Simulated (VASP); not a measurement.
Write the native input for VASP 6.6.1 that does the following.

```yaml
Task: single point
Functional: PBE
Potentials_or_basis: VASP PAW PBE potentials, release 64 (Ta_pv, Si, O)
Cutoff: 600 eV
k_mesh: 4 × 3 × 3
Occupations: gaussian, width 0.15 eV
Spin: no spin polarisation
Dipole_correction: no
Further_INCAR_settings: ALGO = Normal; EDIFF = 1e-06; NBANDS = 31
```

The structure of Ta2SiO3 lies in POSCAR:

```
Ta2SiO3
1.0
    3.0220384855      0.0000000000      0.0000000000
    0.0000000000      3.3996180631      4.1366850156
    0.0000000000     -3.3996180631      4.1366850156
Ta Si O
2 1 3
Direct
    0.5000000000      0.4712742413      0.4712742413
    0.0000000000      0.0348765527      0.0348765527
    0.0000000000      0.7154738369      0.7154738369
    0.5000000000      0.7965714232      0.1738776429
    0.5000000000      0.1738776429      0.7965714232
    0.0000000000      0.2879263030      0.2879263030
```

The input as run:

INCAR

```
PREC     = Accurate       # precision mode
ENCUT    = 600            # plane-wave cutoff, eV
EDIFF    = 1E-6           # SCF threshold, eV
ISMEAR   = 0              # smearing method
SIGMA    = 0.15           # smearing width, eV
LREAL    = F              # projectors in reciprocal space
LASPH    = T              # aspherical terms in the spheres
NELM     = 120            # most SCF steps
ALGO     = Normal         # electronic algorithm
ISIF     = 2              # what is computed and relaxed
LWAVE    = F              # write WAVECAR
LCHARG   = T              # write CHGCAR
GGA      = PE             # functional
LELF     = T              # ELF
LVHAR    = T            
NBANDS   = 31             # bands
GGA_COMPAT= F
```

KPOINTS

```
regular mesh
0
Gamma
  4 3 3
```

Potentials or basis: VASP PAW PBE potentials, release 64 (Ta_pv, Si, O).

Command:

```bash
$ cat potpaw_PBE.64/Ta_pv/POTCAR potpaw_PBE.64/Si/POTCAR potpaw_PBE.64/O/POTCAR > POTCAR
$ mpirun -np 1 vasp_std > vasp.out
```

Results of the run:

| Item | Value |
| --- | --- |
| Pressure | 0.3 GPa |
| Largest force | 0.061 eV/Å |
| Band gap on the k mesh | zero (bands 22 and 23 overlap by 0.27 eV) |

Caveat: the k points lie up to 0.52 Å⁻¹ apart; spin-orbit coupling is left out, which moves the levels of the heavy elements.

Wall time 52 s on 1 thread of Intel Xeon 8481C (shared host), peak memory 0.24 GiB.
